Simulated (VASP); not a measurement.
Wanted: the native input for a VASP 6.6.1 run.

```
Task                   : relaxation of shape and atoms at fixed volume
Functional             : PBE
Potentials or basis    : VASP PAW PBE potentials, release 64 (Ac, Cu, Ge_d)
Cutoff                 : 600 eV
k mesh                 : 8 × 8 × 8
Occupations            : gaussian, width 0.05 eV
Spin                   : no spin polarisation
Dipole correction      : no
Further INCAR settings : ALGO = Fast; EDIFF = 1e-07; IBRION = 2; EDIFFG = -0.01; NSW = 60; ISIF = 4
```

The structure of AcCu2Ge2 lies in POSCAR:

```
AcCu2Ge2
1.0
   -2.1814133834      2.1814133834      5.1448437268
    2.1814133834     -2.1814133834      5.1448437268
    2.1814133834      2.1814133834     -5.1448437268
Ac Cu Ge
1 2 2
Direct
    0.0000000000      0.0000000000      0.0000000000
    0.7500000000      0.2500000000      0.5000000000
    0.2500000000      0.7500000000      0.5000000000
    0.3711609042      0.3711609042      0.0000000000
    0.6288390958      0.6288390958      0.0000000000
```

The input as run:

INCAR

```
SYSTEM = AcCu2Ge2
PREC     = Accurate       ! precision mode
ENCUT    = 600            ! plane-wave cutoff, eV
EDIFF    = 1E-7           ! SCF threshold, eV
ISMEAR   = 0              ! smearing method
SIGMA    = 0.05           ! smearing width, eV
LREAL    = .False.        ! projectors in reciprocal space
LASPH    = .True.         ! aspherical terms in the spheres
NELM     = 60             ! most SCF steps
ALGO     = Fast           ! electronic algorithm
ISIF     = 4              ! what is computed and relaxed
LWAVE    = .False.        ! write WAVECAR
LCHARG   = .False.        ! write CHGCAR
GGA      = PE             ! functional
IBRION   = 2              ! ionic algorithm
NSW      = 60             ! ionic steps
EDIFFG   = -0.01          ! ionic threshold
```

KPOINTS

```
Automatic mesh
0
Gamma
  8 8 8
  0 0 0
```

Potentials or basis: VASP PAW PBE potentials, release 64 (Ac, Cu, Ge_d).

Run with:

```bash
$ cat potpaw_PBE.64/Ac/POTCAR potpaw_PBE.64/Cu/POTCAR potpaw_PBE.64/Ge_d/POTCAR > POTCAR
$ mpirun -np 1 vasp_std > vasp.out
```

It gave:

```
Energy gained by relaxing    : 0.9 meV/atom
Ionic steps                  : 4
Pressure after relaxing      : -0.1 GPa
Largest force after relaxing : 0.007 eV/Å
Band gap on the k mesh       : zero (an odd number of electrons rules out a gap without spin polarisation)
```

Caveat: spin-orbit coupling is left out, which moves the levels of the heavy elements.

Run time: 46 min on 1 thread of Intel(R) Xeon(R) Platinum 8375C CPU @ 2.90GHz (Ice Lake), with other jobs on the host, peak memory 0.55 GiB.
